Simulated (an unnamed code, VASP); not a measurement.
Sn2Bi2S in VASP and in the unnamed code

File INCAR:

```
ALGO = Normal
EDIFF = 1E-6
EDIFFG = -0.04
ENCUT = 600
GGA = PE
IBRION = 2
ISIF = 3
ISMEAR = 0
LASPH = T
LCHARG = F
LREAL = F
LWAVE = F
NELM = 80
NSW = 90
PREC = Accurate
SIGMA = 0.1
```

File KPOINTS:

```
k-points
0
Gamma
  6 6 2
```

Contents of POSCAR:

```
Sn2Bi2S
1.0
    4.7460907500      0.0000000000      0.0000000000
   -2.3730453800      4.1102351600      0.0000000000
    0.0000000000      0.0000000000      7.8836135000
Sn Bi S
2 2 1
Direct
    0.3333333300      0.6666666700      0.6308000100
    0.6666666700      0.3333333300      0.3691999900
    0.3333333300      0.6666666700      0.2508000100
    0.6666666700      0.3333333300      0.7491999900
    0.0000000000      0.0000000000      0.0000000000
```

Input for the unnamed code:

```yaml
crystal:
  lattice:
    - [4.74609075, 0.0, 0.0]
    - [-2.37304538, 4.11023516, 0.0]
    - [0.0, 0.0, 7.8836135]
  atoms:
    - { symbol: Sn, position: [0.33333333, 0.66666667, 0.63080001] }
    - { symbol: Sn, position: [0.66666667, 0.33333333, 0.36919999] }
    - { symbol: Bi, position: [0.33333333, 0.66666667, 0.25080001] }
    - { symbol: Bi, position: [0.66666667, 0.33333333, 0.74919999] }
    - { symbol: S, position: [0.0, 0.0, 0.0] }
basis:
  ecutwfc: 420
kpoints:
  mp_grid: { grid: [6, 6, 2] }
hamiltonian:
  xc: pbe
scf:
  occupations: { method: gaussian, width: 0.1 }
  lower_state_search: "off"
output:
  forces: true
  stress: true
  eigenvalues: true
relax:
  adjacent_minimum: "off"
  f_tol: 0.04
  max_steps: 70
  cell: { stress_tol: 0.4 }
```

Change from the starting cell: species swapped into the SrCd2Sb2 type (P-3m1, No. 164).

Alike in both runs: task relaxation of cell and atoms; functional PBE; k mesh 6 × 6 × 2; occupations gaussian, width 0.1 eV; no spin polarisation.

|  | VASP | unnamed code |
| --- | --- | --- |
| version | VASP 6.6.1 | unnamed code |
| potentials or method | VASP PAW PBE potentials, release 64 (Sn_d, Bi_d, S) | scalar-relativistic, plane waves, PAW |
| plane-wave cutoff (eV) | 600 | 420 |
| valence electrons in the cell | 64 | 64 |

|  | VASP | unnamed code | unnamed code less VASP |
| --- | --- | --- | --- |
| gap on the k mesh at the Fermi level, each at its own relaxed structure (eV) | none | none | - |
| relaxed volume (Å³/atom) | 29.21 | 29.40 | +0.191 |
| relaxed length of the cell vector where the two differ most in proportion (Å) | 9.379 | 9.111 | -0.2680 |

A gap of «none» marks a metal or a gap that the smearing closes.

The k mesh is coarse, so the values compare programs but aren't converged. Spin-orbit coupling is off throughout.

Cost of the runs:

|  | VASP | unnamed code |
| --- | --- | --- |
| wall time | not given | 177 s |
| run on | 1 core | 1 thread |
| processor | AMD EPYC 9R45 (Zen 5) | Intel Xeon at 2.5 GHz (Skylake/Cascade Lake) |
| launch command | `mpirun -np 1 vasp_std > vasp.out` | `dft run input.yaml --threads 1 --pin off --max-ram 2560MiB --backend cpu --events-out ev --progress --plain --runs-dir out` |

Each run was timed once on a shared host, so it is rough. The unnamed code's time covers its whole relaxation, of 12 steps. The unnamed code was a development build.
